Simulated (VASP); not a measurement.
Write the native input for VASP 6.6.1 that does the following.

| Property | Result |
| --- | --- |
| Task | single point |
| Functional | LDA |
| Potentials or basis | VASP PAW LDA potentials, release 64 (Ti_sv, O) |
| Cutoff | 600 eV |
| k mesh | 6 × 6 × 4 |
| Occupations | gaussian, width 0.1 eV |
| Spin | no spin polarisation |
| Dipole correction | no |
| Further INCAR settings | ALGO = Normal; EDIFF = 1e-06; NBANDS = 56 |

The structure of TiO (k07) lies in POSCAR:

```
TiO
1.0
    4.5597388610     -2.0430277825      0.0041188906
    4.5597388610      2.0430277825      0.0041188906
   -1.7138681275      0.0000000000      5.4463199833
Ti O
5 5
Direct
    0.6529546207      0.6529546207      0.3236032535
    0.3470453793      0.3470453793      0.6763967465
    0.6662924003      0.6662924003      0.8322869584
    0.3337075997      0.3337075997      0.1677130416
    0.0000000000      0.0000000000      0.5000000000
    0.5000000000      0.5000000000      0.0000000000
    0.8313488709      0.8313488709      0.1688427305
    0.1686511291      0.1686511291      0.8311572695
    0.8313783332      0.8313783332      0.6584695665
    0.1686216668      0.1686216668      0.3415304335
```

These files were run (other wordings do the same):

INCAR

```
SYSTEM = TiO
  PREC = Accurate
  ENCUT = 600
  EDIFF = 1E-6
  ISMEAR = 0
  SIGMA = 0.1
  LREAL = .FALSE.
  LASPH = .TRUE.
  NELM = 120
  ALGO = Normal
  ISIF = 2
  LWAVE = .FALSE.
  LCHARG = .FALSE.
  NBANDS = 56
  GGA_COMPAT = .FALSE.
```

KPOINTS

```
Automatic mesh
0
G
  6 6 4
  0 0 0
```

Potentials or basis: VASP PAW LDA potentials, release 64 (Ti_sv, O).

Command:

```bash
$ cat potpaw_LDA.64/Ti_sv/POTCAR potpaw_LDA.64/O/POTCAR > POTCAR
$ mpirun -np 1 vasp_std > vasp.out
```

Results of the run:

```yaml
Pressure: 0.8 GPa
Largest_force: 0.046 eV/Å
Band_gap_on_the_k_mesh: zero (band 45 reaches 10.65 eV, above the bottom of band 46 at 9.60 eV)
```

Caveat: semilocal functionals often make such compounds metallic where correlation or magnetic order opens a gap, which also shifts bond lengths.

Run time: 14 min on 1 thread of AMD EPYC 7R13, on a shared host, peak memory 0.34 GiB.
